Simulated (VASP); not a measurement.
Input of a VASP 6.6.1 run:

Contents of INCAR:

```
SYSTEM = NiN2
ALGO     = Normal         ! electronic algorithm
EDIFF    = 1E-6           ! SCF threshold, eV
ENCUT    = 600            ! plane-wave cutoff, eV
GGA      = PE             ! functional
GGA_COMPAT= .False.      
ISIF     = 2              ! what is computed and relaxed
ISMEAR   = 0              ! smearing method
LASPH    = .True.         ! aspherical terms in the spheres
LCHARG   = .True.         ! write CHGCAR
LELF     = .True.         ! ELF
LREAL    = .False.        ! projectors in reciprocal space
LVHAR    = .True.       
LWAVE    = .False.        ! write WAVECAR
NBANDS   = 17             ! bands
NELM     = 120            ! most SCF steps
PREC     = Accurate       ! precision mode
SIGMA    = 0.1            ! smearing width, eV
```

Contents of KPOINTS:

```
k-points
0
Gamma
  6 6 6
  0 0 0
```

File POSCAR:

```
NiN2
1.0
    0.0000000000      2.3286430234      2.3286430234
    2.3286430234      0.0000000000      2.3286430234
    2.3286430234      2.3286430234      0.0000000000
Ni N
1 2
Direct
    0.0000000000      0.0000000000      0.0000000000
    0.2500000000      0.2500000000      0.2500000000
    0.7500000000      0.7500000000      0.7500000000
```

Potentials or basis: VASP PAW PBE potentials, release 64 (Ni, N).

Launch:

```sh
$ cat potpaw_PBE.64/Ni/POTCAR potpaw_PBE.64/N/POTCAR > POTCAR
$ mpirun -np 1 vasp_std > vasp.out
```

**Question.** What does it give for the band gap on the k mesh?

**Answer.** Zero (bands 10 and 11 overlap by 0.98 eV).

**Question.** Estimate the pressure.

**Answer.** -0.1 GPa.

Caveat: the k points lie up to 0.39 Å⁻¹ apart, too coarse for converged energies and pressures of a metal; the run has no spin polarisation. Spin polarisation is off, so any magnetic state and its effect on volume and gap are missing.

Timing: the PBE single point behind this (3 atoms in its input) needed 35 s on one MPI rank of Intel Xeon 8259CL. The host was shared with other jobs, which can slow a run.
